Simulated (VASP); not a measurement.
Set up this calculation in VASP 6.6.1, as the native input.

| Quantity | Value |
| --- | --- |
| Task | single point |
| Functional | PBE |
| Potentials or basis | VASP PAW PBE potentials, release 64 (N) |
| Cutoff | 520 eV |
| k mesh | 1 × 1 × 1 |
| Occupations | gaussian, width 0.01 eV |
| Spin | no spin polarisation |
| Dipole correction | no |
| Further INCAR settings | ALGO = Normal; EDIFF = 1e-06; NBANDS = 12; NELMDL = -8 |

The structure of N2 lies in POSCAR:

```
N
1.0
   11.0000000000      0.0000000000      0.0000000000
    0.0000000000     11.5000000000      0.0000000000
    0.0000000000      0.0000000000     12.0000000000
N
2
Direct
    0.5000000000      0.5000000000      0.4540848880
    0.5000000000      0.5000000000      0.5434151120
```

One way to write it, as run:

INCAR

```
SYSTEM = N
  PREC = Accurate
  ENCUT = 520
  EDIFF = 1E-6
  ISMEAR = 0
  SIGMA = 0.01
  LREAL = .FALSE.
  LASPH = .TRUE.
  NELM = 120
  ALGO = Normal
  ISIF = 2
  LWAVE = .FALSE.
  LCHARG = .FALSE.
  GGA = PE
  NBANDS = 12
  GGA_COMPAT = .FALSE.
  NELMDL = -8
```

KPOINTS

```
Automatic mesh
0
G
  1 1 1
  0 0 0
```

Potentials or basis: VASP PAW PBE potentials, release 64 (N).

Launch:

```sh
$ cat potpaw_PBE.64/N/POTCAR > POTCAR
$ mpirun -np 1 vasp_gam > vasp.out
```

It gave:

```
Largest force                   : 7.301 eV/Å
Gap between the frontier levels : 8.57 eV
```

Caveat: the standard files for N, O and F lose accuracy on very short bonds.

Run time: 100 s on 1 thread of Intel(R) Xeon(R) Platinum 8259CL CPU @ 2.50GHz (Skylake/Cascade Lake) (shared host), peak memory 1 GiB.
